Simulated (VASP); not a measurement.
Write the native input for VASP 6.6.1 that does the following.

```yaml
Task: single point
Functional: LDA
Potentials_or_basis: VASP PAW LDA potentials, release 64 (Mg_sv, O)
Cutoff: 840 eV
k_mesh: 10 × 10 × 10
Occupations: gaussian, width 0.02 eV
Spin: no spin polarisation
Dipole_correction: no
Further_INCAR_settings: ALGO = Normal; EDIFF = 1e-06; NBANDS = 15
```

The structure of MgO lies in POSCAR:

```
MgO
1.0
    0.0000000000      2.0375397131      2.0375397131
    2.0375397131      0.0000000000      2.0375397131
    2.0375397131      2.0375397131      0.0000000000
Mg O
1 1
Direct
    0.0000000000      0.0000000000      0.0000000000
    0.5000000000      0.5000000000      0.5000000000
```

The input as run:

INCAR

```
  ALGO = Normal
  EDIFF = 1E-6
  ENCUT = 840
  GGA = CA
  GGA_COMPAT = False
  ISIF = 2
  ISMEAR = 0
  LASPH = True
  LCHARG = False
  LREAL = False
  LWAVE = False
  NBANDS = 15
  NELM = 120
  PREC = Accurate
  SIGMA = 0.02
```

KPOINTS

```
k-points
0
Gamma
  10 10 10
```

Potentials or basis: VASP PAW LDA potentials, release 64 (Mg_sv, O).

Run with:

```bash
$ cat potpaw_LDA.64/Mg_sv/POTCAR potpaw_LDA.64/O/POTCAR > POTCAR
$ mpirun -np 1 vasp_std > vasp.out
```

Results of the run:

```json
{"Pressure": "12.9 GPa", "Band gap on the k mesh": "5.69 eV"}
```

Caveat: the cell stands under pressure.

It took 22 s on 1 thread of AMD EPYC 7R13 Processor (Zen 3) (shared host), peak memory 0.12 GiB.
